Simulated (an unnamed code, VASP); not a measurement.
## MnF2: VASP beside the unnamed code

```xyz
6
Lattice="4.8509 0.0000 0.0000 0.0000 4.8509 0.0000 0.0000 0.0000 3.3043" Properties=species:S:1:pos:R:3 pbc="T T T"
F     1.4776    1.4776    0.0000
F     0.9479    3.9030    1.6522
F     3.3733    3.3733    0.0000
F     3.9030    0.9479    1.6522
Mn    0.0000    0.0000    0.0000
Mn    2.4255    2.4255    1.6522
```

Alike in both runs: task single point; functional PBE; k mesh 5 × 5 × 7; occupations fermi-dirac, width 0.05 eV; collinear spin.

```csv
,VASP,unnamed code
version,VASP 6.6.1,unnamed code
potentials or method,"VASP PAW PBE potentials, release 64 (F, Mn_pv)","PAW, plane waves, scalar-relativistic"
plane-wave cutoff (eV),520,420
valence electrons in the cell,54,58
```

```tsv
	VASP	unnamed code	unnamed code less VASP
pressure (GPa)	3.7	3.7	-0.04
traceless stress, the component that is largest in VASP (GPa)	0.07	0.03	-0.037
rms of the force components (eV/Å)	0.038	0.038	-0.0001
net moment per atom (μB)	0.00	0.00	0.000
size of the moment on the site where the two differ most (μB)	4.53	4.13	-0.403
```

Site moments also hang on the region over which each program counts them. Atom by atom the forces differ by 0.000 eV/Å (rms over components). VASP's potentials hold 54 valence electrons a cell and the unnamed code's 58, so a difference there can come from the potentials and not from the codes.

Run times:

- unnamed code: 9.2 s of wall time on 2 threads of an Arm Neoverse V1, started by `dft run input.yaml --threads 2 --pin off --max-ram 5120MiB --backend cpu --events-out ev --progress --plain --runs-dir out`.

Each run was timed once on a shared host, so it is rough. A time includes anything else that the run computed. The unnamed code was a development build. These times show the scale of the cost.
